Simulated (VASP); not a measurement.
# Se (P6/mmm) in VASP: a series of runs

Se is run at these levels: PBE; tasks: single point, relaxation of shape and atoms at fixed volume.

Program: VASP 6.6.1. These are calculated values, not measurements. Logs are shortened: lines on timing, memory, paths and dates and some standing lists are left out, and cuts for length are marked.

## Step 1: The cell of the first run

It takes space group P6/mmm (No. 191, hexagonal). The conventional cell has a = 2.918 Å, b = 2.918 Å, c = 2.566 Å, α = 90.00°, β = 90.00°, γ = 120.00°. Within 3.4 Å of Se (site symmetry 6/mmm) lie 8 Se at 2.57 to 2.92 Å.

This isn't the form of Se at room conditions, which is trigonal, of chains.

## Step 2: Single point, PBE (18.92 Å³/atom)

INCAR

```
SYSTEM = Se
  PREC = Accurate
  ENCUT = 500
  EDIFF = 1E-6
  ISMEAR = -1
  SIGMA = 0.1
  LREAL = .False.
  LASPH = .True.
  NELM = 120
  ALGO = Normal
  ISIF = 2
  LWAVE = .False.
  LCHARG = .False.
  GGA = PE
  NBANDS = 9
  GGA_COMPAT = .False.
```

KPOINTS

```
Automatic mesh
0
Gamma
  16 16 15
  0 0 0
```

POSCAR

```
Se
1.0
    2.9176025030      0.0000000000      0.0000000000
   -1.4588012515      2.5267178858      0.0000000000
    0.0000000000      0.0000000000      2.5658462282
Se
1
Direct
    0.0000000000      0.0000000000      0.0000000000
```

Potentials or basis: VASP PAW PBE potentials, release 64 (Se).

Launch:

```bash
$ cat potpaw_PBE.64/Se/POTCAR > POTCAR
$ mpirun -np 1 vasp_std > vasp.out
```

OUTCAR:

```text
SYSTEM = Se
   PREC = Accurate
   ENCUT = 500
   EDIFF = 1E-6
   ISMEAR = -1
   LREAL = .False.
   LASPH = .True.
   NELM = 120
   ISIF = 2
   GGA = PE

 ion  position               nearest neighbor table
   1  0.000  0.000  0.000-

  LATTYP: Found a hexagonal cell.
 ALAT       =     2.9176025030
 C/A-ratio  =     0.8794365324

  Lattice vectors:

 A1 = (   2.9176025030,   0.0000000000,   0.0000000000)
 A2 = (  -1.4588012515,   2.5267178858,   0.0000000000)
 A3 = (   0.0000000000,   0.0000000000,   2.5658462282)

Analysis of symmetry for initial positions (statically):
=====================================================================
 Subroutine PRICEL returns:
 Original cell was already a primitive cell.

 Routine SETGRP: Setting up the symmetry group for a
 hexagonal supercell.

 Subroutine GETGRP returns: Found 24 space group operations
 (whereof 24 operations were pure point group operations)
 out of a pool of 24 trial point group operations.

The static configuration has the point symmetry D_6h.

Analysis of symmetry for dynamics (positions and initial velocities):
=====================================================================
 Subroutine PRICEL returns:
 Original cell was already a primitive cell.

 Routine SETGRP: Setting up the symmetry group for a
 hexagonal supercell.

 Subroutine GETGRP returns: Found 24 space group operations
 (whereof 24 operations were pure point group operations)
 out of a pool of 24 trial point group operations.

The dynamic configuration has the point symmetry D_6h.

 Subroutine INISYM returns: Found 24 space group operations
 (whereof 24 operations are pure point group operations),
 and found     1 'primitive' translations

----------------------------------------------------------------------------------------

                                     Primitive cell

  volume of cell :      18.9153

  direct lattice vectors                    reciprocal lattice vectors
     2.917602503  0.000000000  0.000000000     0.342747170  0.197885171  0.000000000
    -1.458801251  2.526717886  0.000000000     0.000000000  0.395770341  0.000000000
     0.000000000  0.000000000  2.565846228     0.000000000  0.000000000  0.389734969

  length of vectors
     2.917602503  2.917602503  2.565846228     0.395770341  0.395770341  0.389734969

  position of ions in fractional coordinates (direct lattice)
     0.000000000  0.000000000  0.000000000

  ion indices of the primitive-cell ions
[... 71 lines left out ...]
   LASPH  =      T    aspherical Exc in radial PAW
   ENCUT  =  500.0 eV  36.75 Ry    6.06 a.u.   5.32  5.32  4.68*2*pi/ulx,y,z
   NELM   =    120;   NELMIN=  2; NELMDL= -5     # of ELM steps
   EDIFF  = 0.1E-05   stopping-criterion for ELM
   LREAL  =      F    real-space projection
   EDIFFG = 0.1E-04   stopping-criterion for IOM
   NSW    =      0    number of steps for IOM
   IBRION =     -1    ionic relax: 0-MD 1-quasi-New 2-CG
   NFREE  =      0    steps in history (QN), initial steepest desc. (CG)
   ISIF   =      2    stress and relaxation
   ISYM   =      2    0-nonsym 1-usesym 2-fastsym
   POTIM  = 0.5000    time-step for ionic-motion
   TEBEG  =    0.0;   TEEND  =   0.0 temperature during run
   PSTRESS=    0.0 pullay stress
   NELECT =       6.0000    total number of electrons
   NUPDOWN=      -1.0000    fix difference up-down
   EMIN   =  10.00;   EMAX   =-10.00  energy-range for DOS
   EFERMI =   0.00;   METHOD = LEGACY
   ISMEAR =    -1;   SIGMA  =   0.10  broadening in eV -4-tet -1-fermi 0-gaus
   EFERMI_NEDOS =   21; number of points for ismear=-14 and -15
   IALGO  =     38    algorithm
   IMIX   =      4    mixing-type and parameters
     AMIX     =   0.40;   BMIX     =  1.00
     AMIX_MAG =   1.60;   BMIX_MAG =  1.00
  volume/ion in A,a.u.               =      18.92       127.65
  Fermi-wavevector in a.u.,A,eV,Ry     =   1.116488  2.109856 16.960282  1.246546
  Thomas-Fermi vector in A             =   2.253102
   LORBIT       =      0    0 simple, 1 ext, 2 COOP (PROOUT), +10 PAW based schemes
   GGA     = PE    functional components
   LHFCALC =     F    Hartree Fock is set to
   AEXX    =    0.0000 exact exchange contribution
   IVDW    =     0    specifies the selected vdW correction
   LEPSILON=     F    determine dielectric tensor
   LRPA    =     F    only Hartree local field effects (RPA)
 non-spin polarized calculation
  energy-cutoff  :      500.00
  volume of cell :       18.92
 maximum number of plane-waves:       496
 NGX is ok and might be reduce to    24

 number of electron       6.0000001 magnetization

 Free energy of the ion-electron system (eV)
  ---------------------------------------------------
  ext. energy  EPLUGINS =         0.00000000
  ---------------------------------------------------
  free energy    TOTEN  =        -2.99053569 eV

  energy without entropy =       -2.97075858  energy(sigma->0) =       -2.98064714

 E-fermi :   6.6674     XC(G=0): -10.8261

 val. band max:        6.6307570926   @ k =   0.3125   0.0000   0.0000
 cond. band min:       6.6720064993   @ k =   0.1875  -0.0000   0.3333
 fundamental gap:      0.0412494067
 Fermi energy:         6.6673571339

 k-point     1 :       0.0000    0.0000    0.0000
  band No.  band energies     occupation
      1     -10.6505      2.00000
      2       8.6016      0.00000
      3       8.6016      0.00000
      4      10.0853      0.00000
      5      14.6809      0.00000
      6      17.1448      0.00000
      7      18.0465      0.00000
      8      18.0465      0.00000
      9      21.6200      0.00000
[... 265 lines left out ...]
 k-point    24 :       0.2500    0.1875    0.0000
  band No.  band energies     occupation
      1      -8.2447      2.00000
      2       0.9097      2.00000
      3       3.8811      2.00000
      4      11.7731      0.00000
      5      16.7764      0.00000
      6      18.7059      0.00000
      7      20.6027      0.00000
      8      24.3041      0.00000
      9      26.2104      0.00000

 [... further k-points ...]
[... 5 lines left out ...]
  --------------------------------------------------------------------------------------
  -------------------------------------------------------------------------------------
  Total        1.6802366      1.6802366      1.6985423      0.0000000      0.0000000      0.0000000
  in kB      142.3205157    142.3205157    143.8710585      0.0000000      0.0000000      0.0000000
  external PRESSURE =     142.8373633 kB  Pullay stress =       0.0000000 kB

 VOLUME and BASIS-vectors are now :
 -----------------------------------------------------------------------------
  energy-cutoff  :      500.00
  volume of cell :       18.92
      direct lattice vectors                 reciprocal lattice vectors
     2.917602503  0.000000000  0.000000000     0.342747170  0.197885171  0.000000000
    -1.458801251  2.526717886  0.000000000     0.000000000  0.395770341  0.000000000
     0.000000000  0.000000000  2.565846228     0.000000000  0.000000000  0.389734969

 POSITION                                       TOTAL-FORCE (eV/Angst)
 -----------------------------------------------------------------------------------
      0.00000      0.00000      0.00000        -0.000000      0.000000      0.000000
 -----------------------------------------------------------------------------------
    total drift:                               -0.000000      0.000000      0.000000

  FREE ENERGIE OF THE ION-ELECTRON SYSTEM (eV)
  ---------------------------------------------------
  free  energy   TOTEN  =        -2.9905356917 eV

  energy  without entropy=       -2.9707585827  energy(sigma->0) =       -2.98064714
```

OSZICAR:

```text
N       E                     dE             d eps       ncg     rms          rms(c)
DAV:   1     0.936457337911E+01    0.93646E+01   -0.29105E+03  4360   0.561E+02
DAV:   2    -0.270781921123E+01   -0.12072E+02   -0.11622E+02  5905   0.769E+01
DAV:   3    -0.298918420785E+01   -0.28136E+00   -0.27385E+00  5016   0.103E+01
DAV:   4    -0.298977061174E+01   -0.58640E-03   -0.58635E-03  5996   0.510E-01
DAV:   5    -0.298977091559E+01   -0.30386E-06   -0.30454E-06  5038   0.102E-02    0.463E+00
DAV:   6    -0.298985963302E+01   -0.88717E-04   -0.13131E-03  4934   0.221E-01    0.279E+00
DAV:   7    -0.299052519305E+01   -0.66556E-03   -0.26076E-03  4764   0.330E-01    0.414E-02
DAV:   8    -0.299053295914E+01   -0.77661E-05   -0.12695E-04  4959   0.752E-02    0.903E-03
DAV:   9    -0.299053548908E+01   -0.25299E-05   -0.30150E-06  5522   0.140E-02    0.502E-03
DAV:  10    -0.299053569168E+01   -0.20260E-06   -0.85934E-07  4685   0.632E-03
   1 F= -.29905357E+01 E0= -.29806471E+01  d E =-.197771E-01
```

stdout:

```text
POSCAR found type information on POSCAR Se
 POSCAR found :  1 types and       1 ions
 scaLAPACK will be used
 LDA part: xc-table for (Slater+PW92), standard interpolation
 POSCAR, INCAR and KPOINTS ok, starting setup
 FFT: planning ... GRIDC
 FFT: planning ... GRID_SOFT
 FFT: planning ... GRID
 WAVECAR not read
 entering main loop
```

It took 16 s on 1 thread of Intel Xeon 8481C, shared host; peak memory 0.16 GiB.

Results:

```yaml
Free_energy: -2.9905 eV
Pressure: 14.3 GPa
Band_gap_on_the_k_mesh: zero (bands 3 and 4 overlap by 7.28 eV)
```

Levels at points of the mesh, in eV from the Fermi level:
```tsv
k point	band 1	band 2	band 3	band 4	band 5	band 6	band 7
(0.00, 0.00, 0.00)	-17.32	1.93	1.93	3.42	8.01	10.48	11.38
(0.50, 0.00, 0.00)	-14.29	-7.81	-0.66	5.42	5.58	13.29	16.11
```

Caveat: the cell stands under pressure.

(Part 1 of 2 ends here.)

The gap in the log of VASP goes by the Fermi energy; the results here count the filled bands.